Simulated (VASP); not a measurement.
Input of a VASP 6.6.1 run:

Contents of INCAR:

```
SYSTEM = EuS2
PREC = Accurate
ENCUT = 520
EDIFF = 1E-6
ISMEAR = 0
SIGMA = 0.05
LREAL = .False.
LASPH = .True.
NELM = 150
ALGO = Normal
ISIF = 2
LWAVE = .False.
LCHARG = .False.
LMAXMIX = 6
LDAU = .True.
LDAUTYPE = 2
LDAUL = 3 -1
LDAUU = 6 0
LDAUJ = 0 0
LDAUPRINT = 1
GGA = PE
NBANDS = 22
```

KPOINTS

```
Automatic mesh
0
Gamma
  8 8 8
  0 0 0
```

POSCAR

```
EuS2
1.0
    0.0000000000      3.3588959891      3.3588959891
    3.3588959891      0.0000000000      3.3588959891
    3.3588959891      3.3588959891      0.0000000000
Eu S
1 2
Direct
    0.0000000000      0.0000000000      0.0000000000
    0.2500000000      0.2500000000      0.2500000000
    0.7500000000      0.7500000000      0.7500000000
```

Potentials or basis: VASP PAW PBE potentials, release 64 (Eu, S).

The run is started by

```bash
$ cat potpaw_PBE.64/Eu/POTCAR potpaw_PBE.64/S/POTCAR > POTCAR
$ mpirun -np 1 vasp_std > vasp.out
```

**Question.** What does it give for the pressure?

**Answer.** -2.6 GPa.

Eigenvalues of the final occupation matrices:
```tsv
site	spin	trace	eigenvalues
site 1 f	1	3.04	0.01 0.01 0.01 0.03 0.99 0.99 0.99
site 1 f	2	3.04	0.01 0.01 0.01 0.03 0.99 0.99 0.99
```

Caveat: spin-orbit coupling is left out, which moves the levels of the heavy elements; the run has no spin polarisation; U without spin polarisation on a metal has little footing. Spin polarisation is off, so any magnetic state and its effect on volume and gap are missing.

The PBE+U single point behind this (3 atoms in its input) took 5.2 min on one MPI rank of Intel Xeon Platinum 8259CL (Skylake/Cascade Lake). The host was shared with other jobs, which can slow a run.
